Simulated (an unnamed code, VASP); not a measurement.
**GaGe in VASP and in the unnamed code**

INCAR

```
  ALGO = Normal
  EDIFF = 1E-6
  ENCUT = 520
  GGA = PE
  ISIF = 2
  ISMEAR = 0
  LASPH = T
  LCHARG = F
  LREAL = F
  LWAVE = F
  NBANDS = 20
  NELM = 80
  PREC = Accurate
  SIGMA = 0.02
```

Contents of KPOINTS:

```
k-points
0
Gamma
  8 8 8
```

Contents of POSCAR:

```
GaGe
1.0
    4.0981702900      0.0000000000      0.0000000000
    2.0490851450      3.5491195802      0.0000000000
    2.0490851450      1.1830398601      3.3461420298
Ge Ga
1 1
Direct
    0.0000000000      0.0000000000      0.0000000000
    0.2500000000      0.2500000000      0.2500000000
```

The input input.yaml:

```yaml
crystal:
  lattice:
    - [4.09817029, 0.0, 0.0]
    - [2.049085145, 3.5491195802, 0.0]
    - [2.049085145, 1.1830398601, 3.3461420298]
  atoms:
    - { symbol: Ge, position: [0.0, 0.0, 0.0] }
    - { symbol: Ga, position: [0.25, 0.25, 0.25] }
kpoints:
  mp_grid: { grid: [8, 8, 8] }
scf:
  occupations: { method: gaussian, width: 0.02 }
hamiltonian:
  xc: pbe
  pseudopotentials: { kind: all_electron, lapw: { basis_error: 0.001 } }
output:
  forces: true
  stress: true
  eigenvalues: true
```

Alike in both runs: task single point; functional PBE; k mesh 8 × 8 × 8; occupations gaussian, width 0.02 eV; no spin polarisation.

|  | VASP | unnamed code |
| --- | --- | --- |
| version | VASP 6.6.1 | unnamed code |
| potentials or method | VASP PAW PBE potentials, release 64 (Ge_d, Ga_d), cutoff 520 eV | all-electron LAPW, scalar-relativistic |

The unnamed code gave:

```
gap on the k mesh at the Fermi level (eV) : none
pressure (GPa)                            : 0.2
```

Q: Estimate VASP's values.

A: gap on the k mesh at the Fermi level (eV): none; pressure (GPa): 0.3.

A gap of «none» marks a metal or a gap that the smearing closes. The unnamed code ran all-electron here, and VASP with PAW potentials.

Time and hardware:

- unnamed code: 18 s of wall time on 1 thread of an Arm Neoverse V1, started by `dft run input.yaml --threads 1 --pin off --max-ram 3072MiB --backend cpu --events-out ev --progress --plain --runs-dir out`.

Each run was timed once on a host shared with other jobs, which can slow it. A time includes anything else that the run computed. The unnamed code was a development build.
